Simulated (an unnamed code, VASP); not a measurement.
**Two plane-wave programs on Ir**

```xyz
1
Lattice="0.0000 1.9197 1.8429 1.9197 0.0000 1.8429 1.9197 1.9197 0.0000" Properties=species:S:1:pos:R:3 pbc="T T T"
Ir    0.0000    0.0000    0.0000
```

Change from the starting cell: strain +0.000 along x and y, -0.040 along z, atoms carried along.

Alike in both runs: task single point; functional PBEsol; k mesh 22 × 22 × 22; occupations gaussian, width 0.15 eV; no spin polarisation.

|  | VASP | unnamed code |
| --- | --- | --- |
| version | VASP 6.6.1 | unnamed code |
| potentials or method | VASP PAW PBE potentials, release 64 (Ir_sv_GW) | scalar-relativistic, plane waves, PAW |
| plane-wave cutoff (eV) | 560 | 420 |
| valence electrons in the cell | 17 | 17 |

VASP gave:

- gap on the k mesh at the Fermi level (eV): none
- pressure (GPa): 12.7
- traceless stress, the component that is largest in VASP (GPa): 11.10

Task: What did the unnamed code give for the same quantities?

Result: gap on the k mesh at the Fermi level (eV): none; pressure (GPa): 14.7; traceless stress, the component that is largest in VASP (GPa): 11.13.

VASP's potentials were made for PBE, not for PBEsol. A gap of «none» marks a metal or a gap that the smearing closes. With one functional, cell and mesh, what is left measures potentials, basis and numerics.

Spin-orbit coupling is off throughout.

Run times:

|  | VASP | unnamed code |
| --- | --- | --- |
| wall time | not given | 6 s |
| run on | 1 core | 1 thread |
| processor | Intel Xeon Platinum 8375C (Ice Lake) | Arm Neoverse V2 |
| launch command | `mpirun -np 1 vasp_std > vasp.out` | `dft run input.yaml --threads 1 --pin off --max-ram 2560MiB --backend cpu --events-out ev --progress --plain --runs-dir out` |

Each time is that of a single run on a host shared with other jobs, which can slow it. A time includes anything else that the run computed. The unnamed code was a development build.
